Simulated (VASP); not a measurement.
# SiS2 (I-42d) in VASP: a series of runs

The runs below take SiS2 through single point, with PBE.

Everything below comes from runs of VASP 6.6.1. Logs are shortened: lines on timing, memory, paths and dates and some standing lists are left out, and cuts for length are marked.

## 1. The cell of the first run

It takes space group I-42d (No. 122, tetragonal). Conventional cell: a = 5.420 Å, b = 5.420 Å, c = 8.718 Å, α = 90.00°, β = 90.00°, γ = 90.00°. Si (site symmetry -4) has 4 S at 2.13 Å within 2.8 Å. Within 2.8 Å of S (site symmetry 2) lie 2 Si at 2.13 Å.

## 2. Single point, PBE

Contents of INCAR:

```
PREC     = Accurate       # precision mode
ENCUT    = 500            # plane-wave cutoff, eV
EDIFF    = 1E-6           # SCF threshold, eV
ISMEAR   = 0              # smearing method
SIGMA    = 0.1            # smearing width, eV
LREAL    = F              # projectors in reciprocal space
LASPH    = T              # aspherical terms in the spheres
NELM     = 120            # most SCF steps
ALGO     = Normal         # electronic algorithm
ISIF     = 2              # what is computed and relaxed
LWAVE    = F              # write WAVECAR
LCHARG   = F              # write CHGCAR
GGA      = PE             # functional
NBANDS   = 25             # bands
GGA_COMPAT= F
```

Contents of KPOINTS:

```
Automatic mesh
0
Gamma
  4 4 4
```

Contents of POSCAR:

```
SiS2
1.0
   -2.7100000400      2.7100000400      4.3590002100
    2.7100000400     -2.7100000400      4.3590002100
    2.7100000400      2.7100000400     -4.3590002100
Si S
2 4
Direct
    0.0000000000      0.0000000000      0.0000000000
    0.7500000000      0.2500000000      0.5000000000
    0.3750000000      0.3522000000      0.4772000000
    0.6478000000      0.1250000000      0.0228000000
    0.8750000000      0.8978000000      0.5228000000
    0.1022000000      0.6250000000      0.9772000000
```

Potentials or basis: VASP PAW PBE potentials, release 64 (Si, S).

Run with:

```
$ cat potpaw_PBE.64/Si/POTCAR potpaw_PBE.64/S/POTCAR > POTCAR
$ mpirun -np 1 vasp_std > vasp.out
```

OUTCAR:

```text
PREC = Accurate
   ENCUT = 500
   EDIFF = 1E-6
   ISMEAR = 0
   LREAL = F
   LASPH = T
   NELM = 120
   ISIF = 2
   GGA = PE

 ion  position               nearest neighbor table
   1  0.000  0.000  0.000-   3 2.13   4 2.13   5 2.13   6 2.13
   2  0.750  0.250  0.500-   3 2.13   4 2.13   5 2.13   6 2.13
   3  0.375  0.352  0.477-   1 2.13   2 2.13
   4  0.648  0.125  0.023-   1 2.13   2 2.13
   5  0.875  0.898  0.523-   1 2.13   2 2.13
   6  0.102  0.625  0.977-   1 2.13   2 2.13

  LATTYP: Found a body centered tetragonal cell.
 ALAT       =     5.4200000800
 C/A-ratio  =     1.6084871386

  Lattice vectors:

 A1 = (  -2.7100000400,   2.7100000400,   4.3590002100)
 A2 = (   2.7100000400,  -2.7100000400,   4.3590002100)
 A3 = (   2.7100000400,   2.7100000400,  -4.3590002100)

Analysis of symmetry for initial positions (statically):
=====================================================================
 Subroutine PRICEL returns:
 Original cell was already a primitive cell.

 Routine SETGRP: Setting up the symmetry group for a
 body centered tetragonal supercell.

 Subroutine GETGRP returns: Found  8 space group operations
 (whereof  4 operations were pure point group operations)
 out of a pool of 16 trial point group operations.

The static configuration has the point symmetry S_4 .
 The point group associated with its full space group is D_2d.

Analysis of symmetry for dynamics (positions and initial velocities):
=====================================================================
 Subroutine PRICEL returns:
 Original cell was already a primitive cell.

 Routine SETGRP: Setting up the symmetry group for a
 body centered tetragonal supercell.

 Subroutine GETGRP returns: Found  8 space group operations
 (whereof  4 operations were pure point group operations)
 out of a pool of 16 trial point group operations.

The dynamic configuration has the point symmetry S_4 .
 The point group associated with its full space group is D_2d.

 Subroutine INISYM returns: Found  8 space group operations
 (whereof  4 operations are pure point group operations),
 and found     1 'primitive' translations

----------------------------------------------------------------------------------------

                                     Primitive cell

  volume of cell :     128.0517

  direct lattice vectors                    reciprocal lattice vectors
    -2.710000040  2.710000040  4.359000210     0.000000000  0.184501842  0.114705202
     2.710000040 -2.710000040  4.359000210     0.184501842  0.000000000  0.114705202
     2.710000040  2.710000040 -4.359000210     0.184501842  0.184501842  0.000000000

  length of vectors
     5.804229774  5.804229774  5.804229774     0.217251498  0.217251498  0.260925008

  position of ions in fractional coordinates (direct lattice)
     0.000000000  0.000000000  0.000000000
     0.750000000  0.250000000  0.500000000
     0.375000000  0.352200000  0.477200000
     0.647800000  0.125000000  0.022800000
     0.875000000  0.897800000  0.522800000
     0.102200000  0.625000000  0.977200000

  ion indices of the primitive-cell ions
   primitive index   ion index
                 1           1
                 2           2
                 3           3
                 4           4
                 5           5
                 6           6

----------------------------------------------------------------------------------------

 KPOINTS: Automatic mesh

Automatic generation of k-mesh.
 Grid dimensions read from file:
 generate k-points for:    4    4    4

 Generating k-lattice:

  Cartesian coordinates                     Fractional coordinates (reciprocal lattice)
     0.000000000  0.046125461  0.028676301     0.250000000  0.000000000  0.000000000
     0.046125461  0.000000000  0.028676301     0.000000000  0.250000000  0.000000000
     0.046125461  0.046125461  0.000000000     0.000000000  0.000000000  0.250000000

  Length of vectors
     0.054312874  0.054312874  0.065231252

  Shift w.r.t. Gamma in fractional coordinates (k-lattice)
     0.000000000  0.000000000  0.000000000

 Subroutine IBZKPT returns following result:
 ===========================================

 Found     13 irreducible k-points:

 Following reciprocal coordinates:
            Coordinates               Weight
  0.000000  0.000000  0.000000      1.000000
  0.250000  0.000000  0.000000      8.000000
  0.500000  0.000000  0.000000      4.000000
  0.250000  0.250000  0.000000      8.000000
  0.500000  0.250000 -0.000000     16.000000
 -0.250000  0.250000  0.000000      4.000000
  0.500000  0.500000  0.000000      2.000000
  0.250000  0.250000  0.250000      2.000000
 -0.250000  0.250000  0.250000      4.000000
  0.500000  0.500000  0.250000      4.000000
 -0.250000  0.500000  0.250000      8.000000
 -0.250000 -0.250000  0.250000      2.000000
  0.500000  0.500000  0.500000      1.000000
   k-points           NKPTS =     13   k-points in BZ     NKDIM =     13   number of bands    NBANDS=     25
   number of dos      NEDOS =    301   number of ions     NIONS =      6
   total plane-waves  NPLWV =  74088
   dimension x,y,z NGX =    42 NGY =   42 NGZ =   42
   dimension x,y,z NGXF=    84 NGYF=   84 NGZF=   84
   ions per type =               2   4
   NGX,Y,Z   is equivalent  to a cutoff of  12.03, 12.03, 12.03 a.u.
   NGXF,Y,Z  is equivalent  to a cutoff of  24.06, 24.06, 24.06 a.u.
 SYSTEM =  unknown system
   PREC   = accura    normal or accurate (medium, high low for compatibility)
   ISTART =      0    job   : 0-new  1-cont  2-samecut
   ICHARG =      2    charge: 1-file 2-atom 10-const
   ISPIN  =      1    spin polarized calculation?
   LNONCOLLINEAR =      F non collinear calculations
   LSORBIT =      F    spin-orbit coupling
   LASPH  =      T    aspherical Exc in radial PAW
   ENCUT  =  500.0 eV  36.75 Ry    6.06 a.u.  10.58 10.58 10.58*2*pi/ulx,y,z
   NELM   =    120;   NELMIN=  2; NELMDL= -5     # of ELM steps
   EDIFF  = 0.1E-05   stopping-criterion for ELM
   LREAL  =      F    real-space projection
   EDIFFG = 0.1E-04   stopping-criterion for IOM
   NSW    =      0    number of steps for IOM
   IBRION =     -1    ionic relax: 0-MD 1-quasi-New 2-CG
   NFREE  =      0    steps in history (QN), initial steepest desc. (CG)
   ISIF   =      2    stress and relaxation
   ISYM   =      2    0-nonsym 1-usesym 2-fastsym
   POTIM  = 0.5000    time-step for ionic-motion
   TEBEG  =    0.0;   TEEND  =   0.0 temperature during run
   PSTRESS=    0.0 pullay stress
   NELECT =      32.0000    total number of electrons
   NUPDOWN=      -1.0000    fix difference up-down
   EMIN   =  10.00;   EMAX   =-10.00  energy-range for DOS
   EFERMI =   0.00;   METHOD = LEGACY
   ISMEAR =     0;   SIGMA  =   0.10  broadening in eV -4-tet -1-fermi 0-gaus
   EFERMI_NEDOS =   21; number of points for ismear=-14 and -15
   IALGO  =     38    algorithm
   IMIX   =      4    mixing-type and parameters
     AMIX     =   0.40;   BMIX     =  1.00
     AMIX_MAG =   1.60;   BMIX_MAG =  1.00
  volume/ion in A,a.u.               =      21.34       144.02
  Fermi-wavevector in a.u.,A,eV,Ry     =   1.031169  1.948626 14.467192  1.063309
  Thomas-Fermi vector in A             =   2.165303
   LORBIT       =      0    0 simple, 1 ext, 2 COOP (PROOUT), +10 PAW based schemes
   GGA     = PE    functional components
   LHFCALC =     F    Hartree Fock is set to
   AEXX    =    0.0000 exact exchange contribution
   IVDW    =     0    specifies the selected vdW correction
   LEPSILON=     F    determine dielectric tensor
   LRPA    =     F    only Hartree local field effects (RPA)
 non-spin polarized calculation
 Gauss-broadening in eV      SIGMA  =   0.10
  energy-cutoff  :      500.00
  volume of cell :      128.05
 maximum number of plane-waves:      3279
   NGX = 21   NGY = 21   NGZ = 21

 number of electron      31.9999993 magnetization

 Free energy of the ion-electron system (eV)
  ---------------------------------------------------
  ext. energy  EPLUGINS =         0.00000000
  ---------------------------------------------------
  free energy    TOTEN  =       -31.05799600 eV

  energy without entropy =      -31.05799600  energy(sigma->0) =      -31.05799600

 E-fermi :   3.5657     XC(G=0):  -9.0377

 val. band max:        3.0597889465   @ k =   0.0000   0.0000   0.0000
 cond. band min:       6.1679575533   @ k =   0.0000   0.0000   0.0000
 fundamental gap:      3.1081686068
 Fermi energy:         3.5657467771

 k-point     1 :       0.0000    0.0000    0.0000
  band No.  band energies     occupation
      1     -11.1619      2.00000
      2      -8.7115      2.00000
      3      -8.7115      2.00000
      4      -8.2188      2.00000
      5      -5.2061      2.00000
      6      -1.7159      2.00000
[... 17 lines left out ...]
     24      10.6026      0.00000
     25      11.3041      0.00000

 k-point     2 :       0.2500    0.0000    0.0000
  band No.  band energies     occupation
      1     -10.9321      2.00000
      2      -9.0434      2.00000
      3      -8.7654      2.00000
      4      -8.4097      2.00000
      5      -4.8102      2.00000
      6      -2.2276      2.00000
[... 17 lines left out ...]
     24      10.5454      0.00000
     25      11.3247      0.00000

 k-point     3 :       0.5000    0.0000    0.0000
  band No.  band energies     occupation
      1     -10.5598      2.00000
      2      -9.5702      2.00000
      3      -8.7876      2.00000
      4      -8.5429      2.00000
      5      -4.4225      2.00000
      6      -2.3920      2.00000
[... 17 lines left out ...]
     24      10.0876      0.00000
     25      11.1551      0.00000

 k-point     4 :       0.2500    0.2500    0.0000
  band No.  band energies     occupation
      1     -10.6061      2.00000
      2      -9.4081      2.00000
      3      -8.8506      2.00000
      4      -8.6054      2.00000
      5      -4.3407      2.00000
      6      -2.7235      2.00000
[... 17 lines left out ...]
     24      10.4044      0.00000
     25      11.4858      0.00000

 k-point     5 :       0.5000    0.2500   -0.0000
  band No.  band energies     occupation
      1     -10.4157      2.00000
      2      -9.6375      2.00000
      3      -8.8608      2.00000
      4      -8.6276      2.00000
      5      -4.1985      2.00000
      6      -3.0371      2.00000
[... 17 lines left out ...]
     24      10.4776      0.00000
     25      11.2239      0.00000

 k-point     6 :      -0.2500    0.2500    0.0000
  band No.  band energies     occupation
      1     -10.8364      2.00000
      2      -9.1599      2.00000
      3      -8.8052      2.00000
      4      -8.4188      2.00000
      5      -4.7289      2.00000
      6      -2.7200      2.00000
[... 17 lines left out ...]
     24      10.4920      0.00000
     25      10.9615      0.00000
[... 85 lines left out ...]
 k-point    10 :       0.5000    0.5000    0.2500
  band No.  band energies     occupation
      1     -10.0192      2.00000
      2     -10.0192      2.00000
      3      -8.8344      2.00000
      4      -8.8344      2.00000
      5      -3.4577      2.00000
      6      -3.4577      2.00000
[... 17 lines left out ...]
     24      10.4956      0.00000
     25      11.1228      0.00000

 k-point    11 :      -0.2500    0.5000    0.2500
  band No.  band energies     occupation
      1     -10.4441      2.00000
      2      -9.5962      2.00000
      3      -8.8649      2.00000
      4      -8.7157      2.00000
      5      -4.0085      2.00000
      6      -2.7853      2.00000
[... 17 lines left out ...]
     24      10.6939      0.00000
     25      11.0256      0.00000

 k-point    12 :      -0.2500   -0.2500    0.2500
  band No.  band energies     occupation
      1     -10.8696      2.00000
      2      -8.9226      2.00000
      3      -8.7643      2.00000
      4      -8.7643      2.00000
      5      -4.5319      2.00000
      6      -2.3495      2.00000
[... 17 lines left out ...]
     24      10.7674      0.00000
     25      10.7674      0.00000

 k-point    13 :       0.5000    0.5000    0.5000
  band No.  band energies     occupation
      1     -10.0494      2.00000
      2     -10.0494      2.00000
      3      -8.8152      2.00000
      4      -8.8152      2.00000
      5      -3.4391      2.00000
      6      -3.4391      2.00000
[... 17 lines left out ...]
     24      10.2329      0.00000
     25      11.2867      0.00000

------------------------ aborting loop because EDIFF is reached ----------------------------------------

  FORCE on cell =-STRESS in cart. coord.  units (eV):
  Direction    XX          YY          ZZ          XY          YZ          ZX
  --------------------------------------------------------------------------------------
  -------------------------------------------------------------------------------------
  Total        2.6326597      2.6326597      2.2649502      0.0000000     -0.0000000      0.0000000
  in kB       32.9397144     32.9397144     28.3389510      0.0000000     -0.0000000      0.0000000
  external PRESSURE =      31.4061266 kB  Pullay stress =       0.0000000 kB

 VOLUME and BASIS-vectors are now :
 -----------------------------------------------------------------------------
  energy-cutoff  :      500.00
  volume of cell :      128.05
      direct lattice vectors                 reciprocal lattice vectors
    -2.710000040  2.710000040  4.359000210     0.000000000  0.184501842  0.114705202
     2.710000040 -2.710000040  4.359000210     0.184501842  0.000000000  0.114705202
     2.710000040  2.710000040 -4.359000210     0.184501842  0.184501842  0.000000000

 POSITION                                       TOTAL-FORCE (eV/Angst)
 -----------------------------------------------------------------------------------
      0.00000      0.00000      0.00000        -0.000000      0.000000      0.000000
      0.00000      2.71000      2.17950        -0.000000      0.000000     -0.000000
      1.23142      1.35500      1.08975         0.192973      0.000000     -0.000000
     -1.35500      1.47858      3.26925        -0.000000     -0.192973     -0.000000
      1.47858      1.35500      5.44875        -0.192973      0.000000     -0.000000
      4.06500      1.23142     -1.08975         0.000000      0.192973     -0.000000
 -----------------------------------------------------------------------------------
    total drift:                                0.000000      0.000000      0.000000

  FREE ENERGIE OF THE ION-ELECTRON SYSTEM (eV)
  ---------------------------------------------------
  free  energy   TOTEN  =       -31.0579959995 eV

  energy  without entropy=      -31.0579959995  energy(sigma->0) =      -31.05799600
```

Wall time 65 s (1 thread of Intel Xeon 8259CL, shared host); peak memory 0.25 GiB.

What came out:

* Free energy: -31.0580 eV
* Pressure: 3.1 GPa
* Largest force: 0.193 eV/Å
* Band gap on the k mesh: 3.11 eV, direct

Forces on the atoms (eV/Å):
```
Si   0.000  0.000  0.000
Si   0.000  0.000  0.000
S    0.193  0.000  0.000
S    0.000 -0.193  0.000
S   -0.193  0.000  0.000
S    0.000  0.193  0.000
```

Levels at points of the mesh, in eV from the valence-band top:
```csv
k point,band 14,band 15,band 16,band 17,band 18,band 19
"(0.00, 0.00, 0.00)",-0.33,-0.33,0.00,3.11,4.30,4.44
"(0.50, 0.00, 0.00)",-0.92,-0.20,-0.19,3.93,4.67,4.67
"(0.50, 0.50, 0.00)",-0.69,-0.07,-0.07,3.93,3.93,4.77
"(0.50, 0.50, 0.50)",-1.74,-0.14,-0.14,3.54,3.54,3.60
```

[end of part 1 of 2]
